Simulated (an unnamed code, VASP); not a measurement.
One calculation of ZrTi15C16, two programs

Contents of INCAR:

```
PREC = Accurate
ENCUT = 520
EDIFF = 1E-6
ISMEAR = 0
SIGMA = 0.1
LREAL = Auto
LASPH = True
NELM = 60
ALGO = Normal
ISIF = 2
LWAVE = False
LCHARG = True
GGA = PS
LELF = True
LVHAR = True
NBANDS = 150
```

KPOINTS

```
regular mesh
0
Gamma
  6 6 6
```

Contents of POSCAR:

```
ZrTi15C16
1.0
   -4.3204030423      4.3204030423     -4.3204030423
    4.3204030423      4.3204030423      4.3204030423
    4.3204030423     -4.3204030423     -4.3204030423
Zr Ti C
1 15 16
Direct
    0.2500000000      0.0000000000      0.7500000000
   -0.0014313707      0.2514313707      0.7500000000
    0.5014313707      0.0000000000      0.4985686293
    0.7500000000      0.5000000000      0.7500000000
    0.2500000000      0.2514313707      0.4985686293
    0.5014313707      0.7485686293      0.7500000000
   -0.0014313707      0.4971372586      0.4985686293
    0.7500000000      0.0000000000      0.2500000000
    0.5014313707      0.2514313707      0.2528627414
    0.7471372586      0.7485686293      0.4985686293
   -0.0014313707      0.0000000000      0.0014313707
    0.2500000000      0.5000000000      0.2500000000
   -0.0014313707      0.7485686293      0.2471372586
    0.7528627414      0.2514313707      0.0014313707
    0.5014313707      0.5028627414      0.0014313707
    0.2500000000      0.7485686293      0.0014313707
    0.2500000000      0.5000000000      0.7500000000
   -0.0067608991      0.7432391009      0.7500000000
    0.5000000000      0.5000000000      0.5000000000
    0.7500000000      0.0000000000      0.7500000000
    0.2500000000      0.7432391009      0.4932391009
    0.5067608991      0.2567608991      0.7500000000
   -0.0067608991      0.0000000000      0.4932391009
    0.7500000000      0.5000000000      0.2500000000
    0.5000000000      0.7500000000      0.2500000000
    0.7500000000      0.2500000000      0.5000000000
    0.0000000000      0.5000000000      0.0000000000
    0.2500000000      0.0000000000      0.2500000000
    0.0000000000      0.2500000000      0.2500000000
    0.7500000000      0.7500000000      0.0000000000
    0.5067608991      0.0000000000      0.0067608991
    0.2500000000      0.2567608991      0.0067608991
```

Input for the unnamed code:

```yaml
crystal:
  lattice:
    - [-4.3204030423, 4.3204030423, -4.3204030423]
    - [4.3204030423, 4.3204030423, 4.3204030423]
    - [4.3204030423, -4.3204030423, -4.3204030423]
  atoms:
    - { symbol: Zr, position: [0.25, 0.0, 0.75] }
    - { symbol: Ti, position: [-0.0014313707, 0.2514313707, 0.75] }
    - { symbol: Ti, position: [0.5014313707, 0.0, 0.4985686293] }
    - { symbol: Ti, position: [0.75, 0.5, 0.75] }
    - { symbol: Ti, position: [0.25, 0.2514313707, 0.4985686293] }
    - { symbol: Ti, position: [0.5014313707, 0.7485686293, 0.75] }
    - { symbol: Ti, position: [-0.0014313707, 0.4971372586, 0.4985686293] }
    - { symbol: Ti, position: [0.75, 0.0, 0.25] }
    - { symbol: Ti, position: [0.5014313707, 0.2514313707, 0.2528627414] }
    - { symbol: Ti, position: [0.7471372586, 0.7485686293, 0.4985686293] }
    - { symbol: Ti, position: [-0.0014313707, 0.0, 0.0014313707] }
    - { symbol: Ti, position: [0.25, 0.5, 0.25] }
    - { symbol: Ti, position: [-0.0014313707, 0.7485686293, 0.2471372586] }
    - { symbol: Ti, position: [0.7528627414, 0.2514313707, 0.0014313707] }
    - { symbol: Ti, position: [0.5014313707, 0.5028627414, 0.0014313707] }
    - { symbol: Ti, position: [0.25, 0.7485686293, 0.0014313707] }
    - { symbol: C, position: [0.25, 0.5, 0.75] }
    - { symbol: C, position: [-0.0067608991, 0.7432391009, 0.75] }
    - { symbol: C, position: [0.5, 0.5, 0.5] }
    - { symbol: C, position: [0.75, 0.0, 0.75] }
    - { symbol: C, position: [0.25, 0.7432391009, 0.4932391009] }
    - { symbol: C, position: [0.5067608991, 0.2567608991, 0.75] }
    - { symbol: C, position: [-0.0067608991, 0.0, 0.4932391009] }
    - { symbol: C, position: [0.75, 0.5, 0.25] }
    - { symbol: C, position: [0.5, 0.75, 0.25] }
    - { symbol: C, position: [0.75, 0.25, 0.5] }
    - { symbol: C, position: [0.0, 0.5, 0.0] }
    - { symbol: C, position: [0.25, 0.0, 0.25] }
    - { symbol: C, position: [0.0, 0.25, 0.25] }
    - { symbol: C, position: [0.75, 0.75, 0.0] }
    - { symbol: C, position: [0.5067608991, 0.0, 0.0067608991] }
    - { symbol: C, position: [0.25, 0.2567608991, 0.0067608991] }
basis:
  ecutwfc: 420
kpoints:
  mp_grid: { grid: [6, 6, 6] }
  band_path:
    path: [[0.0, 0.0, 0.0], [0.0, 0.0, 0.16666667], [-0.5, -0.5, -0.5]]
    npoints: 1
hamiltonian:
  xc: pbesol
scf:
  occupations: { method: gaussian, width: 0.1 }
  n_extra_bands: 19
output:
  forces: true
  stress: true
  eigenvalues: true
  write_density: true
  write_potential: true
  elf: true
  volumetric_format: npy
```

Alike in both runs: task single point; functional PBEsol; k mesh 6 × 6 × 6; occupations gaussian, width 0.1 eV; no spin polarisation.

|  | VASP | unnamed code |
| --- | --- | --- |
| version | VASP 6.6.1 | unnamed code |
| potentials or method | VASP PAW PBE potentials, release 64 (Zr_sv, Ti_sv, C) | scalar-relativistic, plane waves, PAW |
| plane-wave cutoff (eV) | 520 | 420 |
| valence electrons in the cell | 256 | 256 |

|  | VASP | unnamed code | unnamed code less VASP |
| --- | --- | --- | --- |
| gap on the k mesh at the Fermi level (eV) | none | none | - |
| pressure (GPa) | 0.4 | 0.0 | -0.36 |

VASP's potentials were made for PBE, not for PBEsol. A gap of «none» marks a metal or a gap that the smearing closes. With one functional, cell and mesh, what is left measures potentials, basis and numerics.

Cost of the runs:

- unnamed code: 19 s of wall time on 4 threads of an Arm Neoverse V2, started by `dft run input.yaml --threads 4 --pin off --max-ram 10240MiB --backend cpu --events-out ev --progress --plain --runs-dir out`.

Each run was timed once on a shared host, so it is rough. A time includes anything else that the run computed. The unnamed code was a development build.
